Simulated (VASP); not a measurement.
Set up this calculation in VASP 6.6.1, as the native input.

```yaml
Task: single point
Functional: PBE
Potentials_or_basis: VASP PAW PBE potentials, release 64 (Al, As)
Cutoff: 500 eV
k_mesh: 4 × 4 × 4
Occupations: gaussian, width 0.2 eV
Spin: no spin polarisation
Dipole_correction: no
Further_INCAR_settings: ALGO = Normal; EDIFF = 1e-06; NBANDS = 24
```

The structure of Al2As5 lies in POSCAR:

```
Al2As5
1.0
    0.0000000000      4.8150454575      5.2915009759
    2.8127957446      0.0000000000      5.2915009759
    2.8127957446      4.8150454575      0.0000000000
Al As
2 5
Direct
    0.0000000000      0.0000000000      0.0000000000
    0.7500000000      0.7500000000      0.7500000000
   -0.0057209430     -0.0057209430      0.5057209430
    0.5057209430      0.5057209430     -0.0057209430
    0.2388074212      0.2388074212      0.7611925788
    0.7611925788      0.7611925788      0.2388074212
    0.2500000000      0.2500000000      0.2500000000
```

The cell was generated, and may not be a known phase.

The input as run:

INCAR

```
SYSTEM = Al2As5
PREC = Accurate
ENCUT = 500
EDIFF = 1E-6
ISMEAR = 0
SIGMA = 0.2
LREAL = .FALSE.
LASPH = .TRUE.
NELM = 120
ALGO = Normal
ISIF = 2
LWAVE = .FALSE.
LCHARG = .FALSE.
GGA = PE
NBANDS = 24
GGA_COMPAT = .FALSE.
```

KPOINTS

```
regular mesh
0
G
  4 4 4
  0 0 0
```

Potentials or basis: VASP PAW PBE potentials, release 64 (Al, As).

The run is started by

```sh
$ cat potpaw_PBE.64/Al/POTCAR potpaw_PBE.64/As/POTCAR > POTCAR
$ mpirun -np 1 vasp_std > vasp.out
```

Results of the run:

```json
{
 "Pressure": "0.1 GPa",
 "Band gap on the k mesh": "zero (an odd number of electrons rules out a gap without spin polarisation)"
}
```

Caveat: an odd number of electrons without spin polarisation forces a metal; a magnetic or distorted state may lie lower.

It took 92 s on 1 thread of Intel Xeon 8481C, on a shared host, peak memory 0.33 GiB.
